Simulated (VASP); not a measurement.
Wanted: the native input for a VASP 6.6.1 run.

```
Task                   : single point
Functional             : r2SCAN
Potentials or basis    : VASP PAW PBE potentials, release 64 (Be, Cr_pv)
Cutoff                 : 660 eV
k mesh                 : 14 × 14 × 14
Occupations            : fermi-dirac, width 0.0548 eV
Spin                   : no spin polarisation
Dipole correction      : no
Further INCAR settings : ALGO = Normal; EDIFF = 1e-06; NBANDS = 14
```

BeCr:

```xyz
2
Lattice="0.0000 2.0490 2.0490 2.0490 0.0000 2.0490 2.0490 2.0490 0.0000" Properties=species:S:1:pos:R:3 pbc="T T T"
Be    0.0000    0.0000    0.0000
Cr    2.0490    2.0490    2.0490
```

The input as run:

POSCAR

```
BeCr
1.0
    0.0000000000      2.0489780000      2.0489780000
    2.0489780000      0.0000000000      2.0489780000
    2.0489780000      2.0489780000      0.0000000000
Be Cr
1 1
Direct
    0.0000000000      0.0000000000      0.0000000000
    0.5000000000      0.5000000000      0.5000000000
```

INCAR.step1

```
SYSTEM = BeCr
  PREC = Accurate
  ENCUT = 660
  ISMEAR = -1
  SIGMA = 0.0548
  LREAL = .False.
  LASPH = .True.
  NELM = 120
  NBANDS = 14
  GGA = PE
  ALGO = Normal
  EDIFF = 1E-5
  LWAVE = .True.
  LCHARG = .False.
  GGA_COMPAT = .False.
```

INCAR.step2

```
SYSTEM = BeCr
  PREC = Accurate
  ENCUT = 660
  EDIFF = 1E-6
  ISMEAR = -1
  SIGMA = 0.0548
  LREAL = .False.
  LASPH = .True.
  NELM = 120
  ALGO = Normal
  ISIF = 2
  LWAVE = .False.
  LCHARG = .True.
  METAGGA = R2SCAN
  LMIXTAU = .True.
  LELF = .True.
  LVHAR = .True.
  NBANDS = 14
  ISTART = 1
  GGA_COMPAT = .False.
```

KPOINTS

```
regular mesh
0
Gamma
  14 14 14
  0 0 0
```

Potentials or basis: VASP PAW PBE potentials, release 64 (Be, Cr_pv).

Launch:

```bash
$ cat potpaw_PBE.64/Be/POTCAR potpaw_PBE.64/Cr_pv/POTCAR > POTCAR
$ cp INCAR.step1 INCAR
$ mpirun -np 1 vasp_std > vasp.out
$ cp INCAR.step2 INCAR
$ mpirun -np 1 vasp_std > vasp.out
```

Results of the run:

| Quantity | Value |
| --- | --- |
| Pressure | 38.4 GPa |
| Band gap on the k mesh | zero (bands 7 and 8 overlap by 1.32 eV) |

Caveat: the cell stands under pressure; the PAW data sets were made with another functional, which shifts forces and pressure a little; the run has no spin polarisation.

It took 100 s on 1 thread of Intel Xeon 8481C, with other jobs on the host, peak memory 0.17 GiB.
